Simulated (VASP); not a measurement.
# Au (Fm-3m) in VASP: single point with PBEsol

Aim: the single point of Au with PBEsol.

Everything below comes from runs of VASP 6.6.1. Logs are shortened: lines on timing, memory, paths and dates and some standing lists are left out, and cuts for length are marked.

**1. The cell of the first run**

The structure is cubic, space group Fm-3m (No. 225). Conventional cell: a = 4.083 Å, b = 4.083 Å, c = 4.083 Å, α = 90.00°, β = 90.00°, γ = 90.00°. Within 3.8 Å of Au (site symmetry m-3m) lie 12 Au at 2.89 Å.

**2. Single point, PBEsol**

INCAR reads:

```
SYSTEM = Au
  PREC = Accurate
  ENCUT = 500
  EDIFF = 1E-6
  ISMEAR = 1
  SIGMA = 0.1
  LREAL = .FALSE.
  LASPH = .TRUE.
  NELM = 120
  ALGO = Normal
  ISIF = 2
  LWAVE = .FALSE.
  LCHARG = .FALSE.
  GGA = PS
  NBANDS = 12
  GGA_COMPAT = .FALSE.
```

KPOINTS reads:

```
regular mesh
0
G
  20 20 20
  0 0 0
```

POSCAR reads:

```
Au
1.0
    0.0000000000      2.0417498006      2.0417498006
    2.0417498006      0.0000000000      2.0417498006
    2.0417498006      2.0417498006      0.0000000000
Au
1
Direct
    0.0000000000      0.0000000000      0.0000000000
```

Potentials or basis: VASP PAW PBE potentials, release 64 (Au).

On the command line:

```bash
> cat potpaw_PBE.64/Au/POTCAR > POTCAR
> mpirun -np 1 vasp_std > vasp.out
```

OUTCAR:

```text
SYSTEM = Au
   PREC = Accurate
   ENCUT = 500
   EDIFF = 1E-6
   ISMEAR = 1
   LREAL = .FALSE.
   LASPH = .TRUE.
   NELM = 120
   ISIF = 2
   GGA = PS

 ion  position               nearest neighbor table
   1  0.000  0.000  0.000-

  LATTYP: Found a face centered cubic cell.
 ALAT       =     4.0834996012

  Lattice vectors:

 A1 = (   0.0000000000,   2.0417498006,   2.0417498006)
 A2 = (   2.0417498006,   0.0000000000,   2.0417498006)
 A3 = (   2.0417498006,   2.0417498006,   0.0000000000)

Analysis of symmetry for initial positions (statically):
=====================================================================
 Subroutine PRICEL returns:
 Original cell was already a primitive cell.

 Routine SETGRP: Setting up the symmetry group for a
 face centered cubic supercell.

 Subroutine GETGRP returns: Found 48 space group operations
 (whereof 48 operations were pure point group operations)
 out of a pool of 48 trial point group operations.

The static configuration has the point symmetry O_h .

Analysis of symmetry for dynamics (positions and initial velocities):
=====================================================================
 Subroutine PRICEL returns:
 Original cell was already a primitive cell.

 Routine SETGRP: Setting up the symmetry group for a
 face centered cubic supercell.

 Subroutine GETGRP returns: Found 48 space group operations
 (whereof 48 operations were pure point group operations)
 out of a pool of 48 trial point group operations.

The dynamic configuration has the point symmetry O_h .

 Subroutine INISYM returns: Found 48 space group operations
 (whereof 48 operations are pure point group operations),
 and found     1 'primitive' translations

----------------------------------------------------------------------------------------

                                     Primitive cell

  volume of cell :      17.0231

  direct lattice vectors                    reciprocal lattice vectors
     0.000000000  2.041749801  2.041749801    -0.244887988  0.244887988  0.244887988
     2.041749801  0.000000000  2.041749801     0.244887988 -0.244887988  0.244887988
     2.041749801  2.041749801  0.000000000     0.244887988  0.244887988 -0.244887988

  length of vectors
     2.887470259  2.887470259  2.887470259     0.424158437  0.424158437  0.424158437

  position of ions in fractional coordinates (direct lattice)
     0.000000000  0.000000000  0.000000000

  ion indices of the primitive-cell ions
   primitive index   ion index
                 1           1

----------------------------------------------------------------------------------------

 KPOINTS: regular mesh

Automatic generation of k-mesh.
 Grid dimensions read from file:
 generate k-points for:   20   20   20

 Generating k-lattice:

  Cartesian coordinates                     Fractional coordinates (reciprocal lattice)
    -0.012244399  0.012244399  0.012244399     0.050000000  0.000000000  0.000000000
     0.012244399 -0.012244399  0.012244399     0.000000000  0.050000000  0.000000000
     0.012244399  0.012244399 -0.012244399     0.000000000  0.000000000  0.050000000

  Length of vectors
     0.021207922  0.021207922  0.021207922

  Shift w.r.t. Gamma in fractional coordinates (k-lattice)
     0.000000000  0.000000000  0.000000000

 Subroutine IBZKPT returns following result:
 ===========================================

 Found    256 irreducible k-points:

 Following reciprocal coordinates:
            Coordinates               Weight
  0.000000  0.000000  0.000000      1.000000
  0.050000  0.000000  0.000000      8.000000
  0.100000  0.000000  0.000000      8.000000
  0.150000  0.000000  0.000000      8.000000
  0.200000  0.000000  0.000000      8.000000
  0.250000  0.000000  0.000000      8.000000
[... 16 lines left out ...]
 -0.400000  0.050000  0.000000     24.000000
 -0.350000  0.050000  0.000000     24.000000
 [... further k-points ...]
   k-points           NKPTS =    256   k-points in BZ     NKDIM =    256   number of bands    NBANDS=     12
   number of dos      NEDOS =    301   number of ions     NIONS =      1
   total plane-waves  NPLWV =  13824
   dimension x,y,z NGX =    24 NGY =   24 NGZ =   24
   dimension x,y,z NGXF=    48 NGYF=   48 NGZF=   48
   ions per type =               1
   NGX,Y,Z   is equivalent  to a cutoff of  13.82, 13.82, 13.82 a.u.
   NGXF,Y,Z  is equivalent  to a cutoff of  27.64, 27.64, 27.64 a.u.
 SYSTEM =  Au
   PREC   = accura    normal or accurate (medium, high low for compatibility)
   ISTART =      0    job   : 0-new  1-cont  2-samecut
   ICHARG =      2    charge: 1-file 2-atom 10-const
   ISPIN  =      1    spin polarized calculation?
   LNONCOLLINEAR =      F non collinear calculations
   LSORBIT =      F    spin-orbit coupling
   LASPH  =      T    aspherical Exc in radial PAW
   ENCUT  =  500.0 eV  36.75 Ry    6.06 a.u.   5.26  5.26  5.26*2*pi/ulx,y,z
   NELM   =    120;   NELMIN=  2; NELMDL= -5     # of ELM steps
   EDIFF  = 0.1E-05   stopping-criterion for ELM
   LREAL  =      F    real-space projection
   EDIFFG = 0.1E-04   stopping-criterion for IOM
   NSW    =      0    number of steps for IOM
   IBRION =     -1    ionic relax: 0-MD 1-quasi-New 2-CG
   NFREE  =      0    steps in history (QN), initial steepest desc. (CG)
   ISIF   =      2    stress and relaxation
   ISYM   =      2    0-nonsym 1-usesym 2-fastsym
   POTIM  = 0.5000    time-step for ionic-motion
   TEBEG  =    0.0;   TEEND  =   0.0 temperature during run
   PSTRESS=    0.0 pullay stress
   NELECT =      11.0000    total number of electrons
   NUPDOWN=      -1.0000    fix difference up-down
   EMIN   =  10.00;   EMAX   =-10.00  energy-range for DOS
   EFERMI =   0.00;   METHOD = LEGACY
   ISMEAR =     1;   SIGMA  =   0.10  broadening in eV -4-tet -1-fermi 0-gaus
   EFERMI_NEDOS =   21; number of points for ismear=-14 and -15
   IALGO  =     38    algorithm
   IMIX   =      4    mixing-type and parameters
     AMIX     =   0.40;   BMIX     =  1.00
     AMIX_MAG =   1.60;   BMIX_MAG =  1.00
  volume/ion in A,a.u.               =      17.02       114.88
  Fermi-wavevector in a.u.,A,eV,Ry     =   1.415337  2.674599 27.254904  2.003179
  Thomas-Fermi vector in A             =   2.536786
   LORBIT       =      0    0 simple, 1 ext, 2 COOP (PROOUT), +10 PAW based schemes
   GGA     = PS    functional components
   LHFCALC =     F    Hartree Fock is set to
   AEXX    =    0.0000 exact exchange contribution
   IVDW    =     0    specifies the selected vdW correction
   LEPSILON=     F    determine dielectric tensor
   LRPA    =     F    only Hartree local field effects (RPA)
 non-spin polarized calculation
 Methfessel and Paxton  Order N= 1 SIGMA  =   0.10
  energy-cutoff  :      500.00
  volume of cell :       17.02
 maximum number of plane-waves:       445
 NGX is ok and might be reduce to    24

 number of electron      11.0000000 magnetization

 Free energy of the ion-electron system (eV)
  ---------------------------------------------------
  ext. energy  EPLUGINS =         0.00000000
  ---------------------------------------------------
  free energy    TOTEN  =        -3.92445777 eV

  energy without entropy =       -3.92451180  energy(sigma->0) =       -3.92447578

 E-fermi :   9.2581     XC(G=0): -12.8909

 val. band max:        9.2117261425   @ k =   0.5000   0.1500   0.0500
 cond. band min:       9.2682051004   @ k =   0.5000   0.2500   0.1000
 fundamental gap:      0.0564789579
 Fermi energy:         9.2580627667

 k-point     1 :       0.0000    0.0000    0.0000
  band No.  band energies     occupation
      1      -0.6358      2.00000
      2       4.6134      2.00000
      3       4.6134      2.00000
      4       4.6134      2.00000
      5       6.1463      2.00000
      6       6.1463      2.00000
      7      23.7952      0.00000
      8      27.7956      0.00000
      9      27.7956      0.00000
     10      27.7956      0.00000
     11      32.6655      0.00000
     12      37.3418      0.00000

 k-point     2 :       0.0500    0.0000    0.0000
  band No.  band energies     occupation
      1      -0.5482      2.00000
      2       4.5838      2.00000
      3       4.6441      2.00000
      4       4.6441      2.00000
      5       6.1319      2.00000
      6       6.1319      2.00000
      7      23.9010      0.00000
      8      27.2004      0.00000
      9      27.9007      0.00000
     10      27.9007      0.00000
     11      33.1924      0.00000
     12      36.1551      0.00000

 k-point     3 :       0.1000    0.0000    0.0000
  band No.  band energies     occupation
      1      -0.2907      2.00000
      2       4.5060      2.00000
      3       4.7267      2.00000
      4       4.7267      2.00000
      5       6.0998      2.00000
      6       6.0998      2.00000
      7      24.1635      0.00000
      8      25.9103      0.00000
      9      28.2014      0.00000
     10      28.2014      0.00000
     11      33.3141      0.00000
     12      35.6607      0.00000
[... 286 lines left out ...]
 k-point    23 :      -0.4000    0.0500    0.0000
  band No.  band energies     occupation
      1       2.0124      2.00000
      2       4.6011      2.00000
      3       4.6707      2.00000
      4       6.4655      2.00000
      5       7.0732      2.00000
      6       7.8359      2.00000
      7      14.0990      0.00000
      8      23.5342      0.00000
      9      26.0873      0.00000
     10      27.1359      0.00000
     11      33.4711      0.00000
     12      33.9724      0.00000

 k-point    24 :      -0.3500    0.0500    0.0000
  band No.  band energies     occupation
      1       1.9589      2.00000
      2       4.6821      2.00000
      3       4.7438      2.00000
      4       5.6899      2.00000
      5       6.7928      2.00000
      6       7.3300      2.00000
      7      15.8947      0.00000
      8      23.8715      0.00000
      9      26.5083      0.00000
     10      28.0718      0.00000
     11      32.5117      0.00000
     12      33.4143      0.00000

 [... further k-points ...]

------------------------ aborting loop because EDIFF is reached ----------------------------------------

  FORCE on cell =-STRESS in cart. coord.  units (eV):
  Direction    XX          YY          ZZ          XY          YZ          ZX
  --------------------------------------------------------------------------------------
  -------------------------------------------------------------------------------------
  Total       -0.0288699     -0.0288699     -0.0288699     -0.0000000      0.0000000     -0.0000000
  in kB       -2.7171786     -2.7171786     -2.7171786     -0.0000000      0.0000000     -0.0000000
  external PRESSURE =      -2.7171786 kB  Pullay stress =       0.0000000 kB

 VOLUME and BASIS-vectors are now :
 -----------------------------------------------------------------------------
  energy-cutoff  :      500.00
  volume of cell :       17.02
      direct lattice vectors                 reciprocal lattice vectors
     0.000000000  2.041749801  2.041749801    -0.244887988  0.244887988  0.244887988
     2.041749801  0.000000000  2.041749801     0.244887988 -0.244887988  0.244887988
     2.041749801  2.041749801  0.000000000     0.244887988  0.244887988 -0.244887988

 POSITION                                       TOTAL-FORCE (eV/Angst)
 -----------------------------------------------------------------------------------
      0.00000      0.00000      0.00000        -0.000000      0.000000     -0.000000
 -----------------------------------------------------------------------------------
    total drift:                               -0.000000      0.000000     -0.000000

  FREE ENERGIE OF THE ION-ELECTRON SYSTEM (eV)
  ---------------------------------------------------
  free  energy   TOTEN  =        -3.9244577658 eV

  energy  without entropy=       -3.9245117977  energy(sigma->0) =       -3.92447578
```

Wall time 20 s (1 thread of Intel Xeon (Emerald Rapids), shared host); peak memory 0.18 GiB.

Results:

- Free energy: -3.9245 eV
- Pressure: -0.3 GPa
- Band gap on the k mesh: zero (an odd number of electrons rules out a gap without spin polarisation)

Levels at points of the mesh, in eV from the Fermi level:
```tsv
k point	band 2	band 3	band 4	band 5	band 6	band 7	band 8	band 9	band 10	band 11
(0.00, 0.00, 0.00)	-4.64	-4.64	-4.64	-3.11	-3.11	14.54	18.54	18.54	18.54	23.41
(0.50, 0.00, 0.00)	-4.68	-4.68	-1.91	-1.91	-0.99	3.10	13.98	17.14	17.14	24.94
(0.50, 0.50, 0.00)	-6.72	-1.95	-1.58	-1.58	0.99	5.79	10.00	10.00	17.21	19.84
```

Caveat: the PAW data sets were made with another functional, which shifts forces and pressure a little; spin-orbit coupling is left out, which moves the levels of the heavy elements.

The gap in the log of VASP goes by the Fermi energy; the results here count the filled bands.